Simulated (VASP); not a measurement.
# Al2O3 (Pnnm) in VASP: a series of runs, part 2 of 2

VASP 6.6.1. Earlier steps stand in the parts before.

### Step 3. Single point, PBE (strain +0.040 along x and y, +0.080 along z)

The input, INCAR:

```
SYSTEM = Al2O3
ALGO = Normal ; EDIFF = 1E-6
ENCUT = 520 ; GGA = PE
ISIF = 2 ; ISMEAR = 0
LASPH = .True. ; LCHARG = .False.
LREAL = .False. ; LWAVE = .False.
NBANDS = 35 ; NELM = 80
PREC = Accurate ; SIGMA = 0.05
```

The input, KPOINTS:

```
k-points
0
Gamma
  6 4 8
  0 0 0
```

The input, POSCAR:

```
Al2O3
1.0
    4.9006636963      0.0000000000      0.0000000000
    0.0000000000     10.0916786602      0.0000000000
    0.0000000000      0.0000000000      3.2677686238
Al O
4 6
Direct
    0.4317423466      0.3295573566      0.5000000000
    0.5682576534      0.6704426434      0.5000000000
    0.9317423466      0.1704426434      0.0000000000
    0.0682576534      0.8295573566      0.0000000000
    0.7545470293      0.2269610254      0.5000000000
    0.0000000000      0.0000000000      0.0000000000
    0.7454529707      0.7269610254      0.0000000000
    0.2545470293      0.2730389746      0.0000000000
    0.2454529707      0.7730389746      0.5000000000
    0.5000000000      0.5000000000      0.5000000000
```

Potentials or basis: VASP PAW PBE potentials, release 64 (Al, O).

Launch:

```console
$ cat potpaw_PBE.64/Al/POTCAR potpaw_PBE.64/O/POTCAR > POTCAR
$ mpirun -np 1 vasp_std > vasp.out
```

OUTCAR:

```text
SYSTEM = Al2O3
   EDIFF = 1E-6
   ENCUT = 520
   GGA = PE
   ISIF = 2
   ISMEAR = 0
   LASPH = .True.
   LREAL = .False.
   NELM = 80
   PREC = Accurate

 ion  position               nearest neighbor table
   1  0.432  0.330  0.500-  10 1.75   5 1.89   8 1.94   8 1.94   3 3.35   3 3.35   3 3.35   3 3.35

   2  0.568  0.670  0.500-  10 1.75   9 1.89   7 1.94   7 1.94   4 3.35   4 3.35   4 3.35   4 3.35

   3  0.932  0.170  0.000-   6 1.75   8 1.89   5 1.94   5 1.94   1 3.35   1 3.35   1 3.35   1 3.35

   4  0.068  0.830  0.000-   6 1.75   7 1.89   9 1.94   9 1.94   2 3.35   2 3.35   2 3.35   2 3.35

   5  0.755  0.227  0.500-   1 1.89   3 1.94   3 1.94
   6  0.000  0.000  0.000-   3 1.75   4 1.75
   7  0.745  0.727  0.000-   4 1.89   2 1.94   2 1.94
   8  0.255  0.273  0.000-   3 1.89   1 1.94   1 1.94
   9  0.245  0.773  0.500-   2 1.89   4 1.94   4 1.94
  10  0.500  0.500  0.500-   1 1.75   2 1.75

  LATTYP: Found a simple orthorhombic cell.
 ALAT       =     3.2677686238
 B/A-ratio  =     1.4996972737
 C/A-ratio  =     3.0882476154

  Lattice vectors:

 A1 = (   0.0000000000,   0.0000000000,   3.2677686238)
 A2 = (   4.9006636963,   0.0000000000,   0.0000000000)
 A3 = (   0.0000000000,  10.0916786602,   0.0000000000)

Analysis of symmetry for initial positions (statically):
=====================================================================
 Subroutine PRICEL returns:
 Original cell was already a primitive cell.

 Routine SETGRP: Setting up the symmetry group for a
 simple orthorhombic supercell.

 Subroutine GETGRP returns: Found  8 space group operations
 (whereof  4 operations were pure point group operations)
 out of a pool of  8 trial point group operations.

[... 148 lines left out ...]
   EFERMI_NEDOS =   21; number of points for ismear=-14 and -15
   IALGO  =     38    algorithm
   IMIX   =      4    mixing-type and parameters
     AMIX     =   0.40;   BMIX     =  1.00
     AMIX_MAG =   1.60;   BMIX_MAG =  1.00
  volume/ion in A,a.u.               =      16.16       109.06
  Fermi-wavevector in a.u.,A,eV,Ry     =   1.092275  2.064101 16.232634  1.193065
  Thomas-Fermi vector in A             =   2.228537
   LORBIT       =      0    0 simple, 1 ext, 2 COOP (PROOUT), +10 PAW based schemes
   GGA     = PE    functional components
   LHFCALC =     F    Hartree Fock is set to
   AEXX    =    0.0000 exact exchange contribution
   IVDW    =     0    specifies the selected vdW correction
   LEPSILON=     F    determine dielectric tensor
   LRPA    =     F    only Hartree local field effects (RPA)
 non-spin polarized calculation
 Gauss-broadening in eV      SIGMA  =   0.05
  energy-cutoff  :      520.00
  volume of cell :      161.61
 maximum number of plane-waves:      4384
   NGX = 19   NGY = 37   NGZ = 13

 number of electron      47.9999985 magnetization

 Free energy of the ion-electron system (eV)
  ---------------------------------------------------
  ext. energy  EPLUGINS =         0.00000000
  ---------------------------------------------------
  free energy    TOTEN  =       -72.64511089 eV

  energy without entropy =      -72.64511089  energy(sigma->0) =      -72.64511089

 E-fermi :   1.0348     XC(G=0):  -8.1401

 val. band max:        0.7996859617   @ k =   0.0000   0.0000   0.0000
 cond. band min:       3.3879090644   @ k =   0.0000   0.0000   0.0000
 fundamental gap:      2.5882231027
 Fermi energy:         1.0348399367

 k-point     1 :       0.0000    0.0000    0.0000
  band No.  band energies     occupation
      1     -17.2946      2.00000
      2     -17.2343      2.00000
      3     -16.3878      2.00000
      4     -16.3775      2.00000
      5     -15.2745      2.00000
      6     -15.1772      2.00000
[... 901 lines left out ...]
     34      10.3655      0.00000
     35      10.6678      0.00000

 [... further k-points ...]
[... 5 lines left out ...]
  --------------------------------------------------------------------------------------
  -------------------------------------------------------------------------------------
  Total      -12.2951429    -16.5198733    -19.9163515      0.0000000      0.0000000      0.0000000
  in kB     -121.8918173   -163.7750279   -197.4470973      0.0000000      0.0000000      0.0000000
  external PRESSURE =    -161.0379809 kB  Pullay stress =       0.0000000 kB

 VOLUME and BASIS-vectors are now :
 -----------------------------------------------------------------------------
  energy-cutoff  :      520.00
  volume of cell :      161.61
      direct lattice vectors                 reciprocal lattice vectors
     4.900663696  0.000000000  0.000000000     0.204053994  0.000000000  0.000000000
     0.000000000 10.091678660  0.000000000     0.000000000  0.099091542  0.000000000
     0.000000000  0.000000000  3.267768624     0.000000000  0.000000000  0.306019218

 POSITION                                       TOTAL-FORCE (eV/Angst)
 -----------------------------------------------------------------------------------
      2.11582      3.32579      1.63388         0.133535      0.269990      0.000000
      2.78484      6.76589      1.63388        -0.133535     -0.269990      0.000000
      4.56616      1.72005      0.00000         0.133535     -0.269990      0.000000
      0.33451      8.37163      0.00000        -0.133535      0.269990      0.000000
      3.69778      2.29042      1.63388         0.247339     -0.174365      0.000000
      0.00000      0.00000      0.00000        -0.000000     -0.000000      0.000000
      3.65321      7.33626      0.00000        -0.247339     -0.174365      0.000000
      1.24745      2.75542      0.00000         0.247339      0.174365      0.000000
      1.20288      7.80126      1.63388        -0.247339      0.174365     -0.000000
      2.45033      5.04584      1.63388        -0.000000     -0.000000      0.000000
 -----------------------------------------------------------------------------------
    total drift:                               -0.000000      0.000000      0.000000

  FREE ENERGIE OF THE ION-ELECTRON SYSTEM (eV)
  ---------------------------------------------------
  free  energy   TOTEN  =       -72.6451108873 eV

  energy  without entropy=      -72.6451108873  energy(sigma->0) =      -72.64511089
```

OSZICAR:

```text
N       E                     dE             d eps       ncg     rms          rms(c)
DAV:   1     0.260416394295E+03    0.26042E+03   -0.22086E+04  4208   0.120E+03
DAV:   2    -0.588610617459E+02   -0.31928E+03   -0.30444E+03  5622   0.259E+02
DAV:   3    -0.836952833862E+02   -0.24834E+02   -0.24676E+02  5317   0.777E+01
DAV:   4    -0.840089023814E+02   -0.31362E+00   -0.31323E+00  5143   0.985E+00
DAV:   5    -0.840140137909E+02   -0.51114E-02   -0.51097E-02  5183   0.124E+00    0.194E+01
DAV:   6    -0.727326080870E+02    0.11281E+02   -0.47694E+01  4871   0.342E+01    0.742E+00
DAV:   7    -0.726693932374E+02    0.63215E-01   -0.11004E+00  4795   0.575E+00    0.395E+00
DAV:   8    -0.726268363076E+02    0.42557E-01   -0.13126E-01  5083   0.269E+00    0.125E+00
DAV:   9    -0.726389719221E+02   -0.12136E-01   -0.39735E-02  4883   0.147E+00    0.287E-01
DAV:  10    -0.726432302997E+02   -0.42584E-02   -0.66108E-03  4823   0.402E-01    0.204E-01
DAV:  11    -0.726451046991E+02   -0.18744E-02   -0.27633E-03  4565   0.314E-01    0.734E-02
DAV:  12    -0.726450705410E+02    0.34158E-04   -0.44720E-04  5458   0.138E-01    0.178E-02
DAV:  13    -0.726451085529E+02   -0.38012E-04   -0.12311E-04  4568   0.604E-02    0.142E-02
DAV:  14    -0.726451104651E+02   -0.19122E-05   -0.19534E-05  4808   0.259E-02    0.194E-03
DAV:  15    -0.726451108873E+02   -0.42221E-06   -0.93279E-07  3747   0.567E-03
   1 F= -.72645111E+02 E0= -.72645111E+02  d E =-.128910E-12
```

stdout:

```text
POSCAR found type information on POSCAR AlO
 POSCAR found :  2 types and      10 ions
 scaLAPACK will be used
 LDA part: xc-table for (Slater+PW92), standard interpolation
 POSCAR, INCAR and KPOINTS ok, starting setup
 FFT: planning ... GRIDC
 FFT: planning ... GRID_SOFT
 FFT: planning ... GRID
 WAVECAR not read
 entering main loop
```

Wall time 3.4 min (1 thread of Intel Xeon Platinum 8259CL at 2.50GHz (Skylake/Cascade Lake), shared host); peak memory 0.4 GiB.

Results:

```
Free energy            : -72.6451 eV
Pressure               : -16.1 GPa
Largest force          : 0.303 eV/Å
Band gap on the k mesh : 2.59 eV
```

Forces in eV/Å, atoms in the order of the input:
```
Al   0.134  0.270  0.000
Al  -0.134 -0.270  0.000
Al   0.134 -0.270  0.000
Al  -0.134  0.270  0.000
O    0.247 -0.174  0.000
O    0.000  0.000  0.000
O   -0.247 -0.174  0.000
O    0.247  0.174  0.000
O   -0.247  0.174  0.000
O    0.000  0.000  0.000
```

Caveat: the cell differs from its parent crystal (strain +0.040 along x and y, +0.080 along z); the stress differs along the axes, from -20 to -12 GPa.
